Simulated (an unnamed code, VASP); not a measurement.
**One calculation of Na2SrO2, two programs**

```
CELL_PARAMETERS angstrom
-1.89560 3.28016 0.00388
-0.00104 0.00677 6.26740
5.68449 3.27879 0.00271
ATOMIC_POSITIONS crystal
Na 0.00012 0.63000 0.33350
Na 0.50022 0.62993 0.83331
Na 0.49989 0.37006 0.16668
Na 0.99976 0.37005 0.66657
Sr 0.99991 0.00000 0.99997
Sr 0.50020 0.99997 0.49998
O 0.99997 0.23137 0.33327
O 0.49995 0.23145 0.83330
O 0.50001 0.76860 0.16666
O 0.99997 0.76857 0.66677
```

Change from the starting cell: cell x2, atoms moved at random (sigma 0.1 Å) and cell strained at random (1.5 %), then relaxed without symmetry.

Alike in both runs: functional PBE; k mesh 4 × 2 × 2; occupations gaussian, width 0.1 eV; no spin polarisation.

The unnamed code relaxed the structure, and its values are those at the end. VASP's run is a single point on that final structure, the one shown.

|  | VASP | unnamed code |
| --- | --- | --- |
| version | VASP 6.6.1 | unnamed code |
| potentials or method | VASP PAW PBE potentials, release 64 (Na_pv, Sr_sv, O), cutoff 520 eV | scalar-relativistic, plane waves, PAW |
| valence electrons in the cell | 72 | 80 |

```csv
,VASP,unnamed code,unnamed code less VASP
gap on the k mesh at the Fermi level (eV),2.61,2.63,+0.017
least direct gap on the mesh (eV),2.61,2.63,+0.017
pressure (GPa),0.3,0.0,-0.27
rms of the force components (eV/Å),0.013,0.005,-0.0078
```

With one functional, cell and mesh, what is left measures potentials, basis and numerics. VASP's potentials hold 72 valence electrons a cell and the unnamed code's 80, so a difference there can come from the potentials and not from the codes.

The k mesh is coarse, so the values compare programs but aren't converged.

Time and hardware:

- unnamed code: 36 s of wall time on 1 thread of an Arm Neoverse V2, started by `dft run input.yaml --threads 1 --pin off --max-ram 2048MiB --backend cpu --events-out ev --progress --plain --runs-dir out`.

Each run was timed once on a shared host, so it is rough. The unnamed code's time covers its whole relaxation, of 5 steps. The unnamed code was a development build.
